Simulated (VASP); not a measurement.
The system is Fe.

```
Fe
1.0
    -1.34982    1.34982    1.34982
     1.34982   -1.34982    1.34982
     1.34982    1.34982   -1.34982
Fe
1
Cartesian
  0.0000 0.0000 0.0000
```

Base run:

| Item | Value |
| --- | --- |
| Program | VASP 6.6.1 |
| Functional | LDA |
| Potentials or basis | VASP PAW LDA potentials, release 64 (Fe) |
| Cutoff | 600 eV |
| k mesh | 16 × 16 × 16 |
| Occupations | fermi-dirac, width 0.6 eV |
| Spin | no spin polarisation |

Its results: band gap on the k mesh zero (band 4 reaches 8.64 eV, above the bottom of band 5 at 6.33 eV); pressure 16.5 GPa.

Problem. The run is repeated on the same cell with these changes: occupations from fermi-dirac, width 0.6 eV to fermi-dirac, width 0.2 eV. What comes out?

Solution. Band gap on the k mesh zero (band 4 reaches 8.52 eV, above the bottom of band 5 at 6.23 eV); pressure 2.4 GPa.

Caveats: the run has no spin polarisation.

Of two timed runs behind this (LDA single point), the shorter took 6.3 s of wall time and the longer 6.5 s, on one MPI rank of Intel Xeon 6975P-C (Granite Rapids). Launch command: `mpirun -np 1 vasp_std > vasp.out`. The hosts were shared with other jobs.
